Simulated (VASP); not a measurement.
Wanted: the native input for a VASP 6.6.1 run.

```
Task                   : single point
Functional             : r2SCAN
Potentials or basis    : VASP PAW PBE potentials, release 64 (Zn, Se)
Cutoff                 : 550 eV
k mesh                 : 7 × 7 × 7
Occupations            : gaussian, width 0.01 eV
Spin                   : no spin polarisation
Dipole correction      : no
Further INCAR settings : ALGO = Normal; EDIFF = 1e-06; NBANDS = 16
```

The system is ZnSe.

```
Zn Se
1.0
     4.00760    0.00000    0.00000
     2.00380    3.47068    0.00000
     2.00380    1.15689    3.27219
Zn Se
1 1
Cartesian
  0.0000 0.0000 0.0000
  2.0038 1.1569 0.8180
```

These files were run (other wordings do the same):

POSCAR

```
ZnSe
1.0
    4.0075980000      0.0000000000      0.0000000000
    2.0037990000      3.4706816762      0.0000000000
    2.0037990000      1.1568938921      3.2721900647
Zn Se
1 1
Direct
    0.0000000000      0.0000000000      0.0000000000
    0.2500000000      0.2500000000      0.2500000000
```

INCAR.step1

```
SYSTEM = ZnSe
PREC = Accurate
ENCUT = 550
ISMEAR = 0
SIGMA = 0.01
LREAL = .False.
LASPH = .True.
NELM = 120
NBANDS = 16
GGA = PE
ALGO = Normal
EDIFF = 1E-5
LWAVE = .True.
LCHARG = .False.
GGA_COMPAT = .False.
```

INCAR.step2

```
SYSTEM = ZnSe
PREC = Accurate
ENCUT = 550
EDIFF = 1E-6
ISMEAR = 0
SIGMA = 0.01
LREAL = .False.
LASPH = .True.
NELM = 120
ALGO = Normal
ISIF = 2
LWAVE = .False.
LCHARG = .False.
METAGGA = R2SCAN
LMIXTAU = .True.
NBANDS = 16
ISTART = 1
GGA_COMPAT = .False.
```

KPOINTS

```
regular mesh
0
Gamma
  7 7 7
  0 0 0
```

Potentials or basis: VASP PAW PBE potentials, release 64 (Zn, Se).

Command:

```bash
$ cat potpaw_PBE.64/Zn/POTCAR potpaw_PBE.64/Se/POTCAR > POTCAR
$ cp INCAR.step1 INCAR
$ mpirun -np 1 vasp_std > vasp.out
$ cp INCAR.step2 INCAR
$ mpirun -np 1 vasp_std > vasp.out
```

Results of the run:

```
Pressure               : 0.0 GPa
Band gap on the k mesh : 1.87 eV
```

Caveat: the PAW data sets were made with another functional, which shifts forces and pressure a little.

Wall time 50 s on 1 thread of Intel Xeon 8481C, with other jobs on the host, peak memory 0.19 GiB.
